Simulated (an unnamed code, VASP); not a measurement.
**SrCo2: VASP beside the unnamed code**

```
Sr Co
1.0
    -2.03696    2.03696    3.34082
     2.03696   -2.03696    3.34082
     2.03696    2.03696   -3.34082
Sr Co
1 2
Direct
  0.00000 0.00000 0.00000
  0.59300 0.59300 0.00000
  0.40700 0.40700 0.00000
```

Alike in both runs: task relaxation of cell and atoms; functional PBE; k mesh 6 × 6 × 6; occupations gaussian, width 0.1 eV; collinear spin.

|  | VASP | unnamed code |
| --- | --- | --- |
| version | VASP 6.6.1 | unnamed code |
| potentials or method | VASP PAW PBE potentials, release 64 (Sr_sv, Co), cutoff 600 eV | scalar-relativistic, plane waves, PAW |
| valence electrons in the cell | 28 | 44 |

VASP gave:

```
gap on the k mesh at the Fermi level, each at its own relaxed structure (eV) : none
net moment per atom (μB)                                                     : 1.15
size of the moment on the site where the two differ most (μB)                : 1.82
relaxed volume (Å³/atom)                                                     : 22.63
relaxed length of the cell vector where the two differ most in proportion (Å)              : 5.022
```

Problem. Estimate the unnamed code's values.

Solution. gap on the k mesh at the Fermi level, each at its own relaxed structure (eV): none; net moment per atom (μB): 1.16; size of the moment on the site where the two differ most (μB): 1.80; relaxed volume (Å³/atom): 22.40; relaxed length of the cell vector where the two differ most in proportion (Å): 5.009.

Site moments also hang on the region over which each program counts them. A gap of «none» marks a metal or a gap that the smearing closes. VASP's potentials hold 28 valence electrons a cell and the unnamed code's 44, so a difference there can come from the potentials and not from the codes.

The k mesh is coarse, so the values compare programs but aren't converged. Noted on VASP's run: the volume moved by over 15 %.

Cost of the runs:

- unnamed code: 98 s of wall time on 1 thread of an Arm Neoverse V2, started by `dft run input.yaml --threads 1 --pin off --max-ram 2560MiB --backend cpu --events-out ev --progress --plain --runs-dir out`.

Each time is that of a single run on a host shared with other jobs, which can slow it. The unnamed code's time covers its whole relaxation, of 14 steps. The unnamed code was a development build.
